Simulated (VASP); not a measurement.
A run of VASP 6.6.1 is set up as follows.

INCAR

```
PREC     = Accurate       # precision mode
ENCUT    = 520            # plane-wave cutoff, eV
EDIFF    = 1E-6           # SCF threshold, eV
ISMEAR   = 0              # smearing method
SIGMA    = 0.1            # smearing width, eV
LREAL    = False          # projectors in reciprocal space
LASPH    = True           # aspherical terms in the spheres
NELM     = 100            # most SCF steps
ALGO     = Fast           # electronic algorithm
ISIF     = 2              # what is computed and relaxed
LWAVE    = False          # write WAVECAR
LCHARG   = True           # write CHGCAR
LELF     = True           # ELF
LVHAR    = True         
NBANDS   = 34             # bands
```

Contents of KPOINTS:

```
regular mesh
0
Gamma
  16 16 16
```

POSCAR

```
ScRu3
1.0
   -1.9223787184      1.9223787184      4.3288297971
    1.9223787184     -1.9223787184      4.3288297971
    1.9223787184      1.9223787184     -4.3288297971
Sc Ru
1 3
Direct
    0.0000000000      0.0000000000      0.0000000000
    0.7500000000      0.2500000000      0.5000000000
    0.2500000000      0.7500000000      0.5000000000
    0.5000000000      0.5000000000      0.0000000000
```

Potentials or basis: VASP PAW LDA potentials, release 64 (Sc_sv, Ru_pv).

Run with:

```bash
$ cat potpaw_LDA.64/Sc_sv/POTCAR potpaw_LDA.64/Ru_pv/POTCAR > POTCAR
$ mpirun -np 1 vasp_std > vasp.out
```

(1) Predict the band gap on the k mesh.

(2) Predict the pressure.

Results:

(1) zero (an odd number of electrons rules out a gap without spin polarisation).

(2) -20.4 GPa.

Caveat: the cell differs from its parent crystal (strained); the stress differs along the axes, from -25 to -18 GPa.

Timing: the LDA single point behind this (4 atoms in its input) took 32 min of wall time on one MPI rank of AMD EPYC (Zen 3). The host was shared with other jobs.
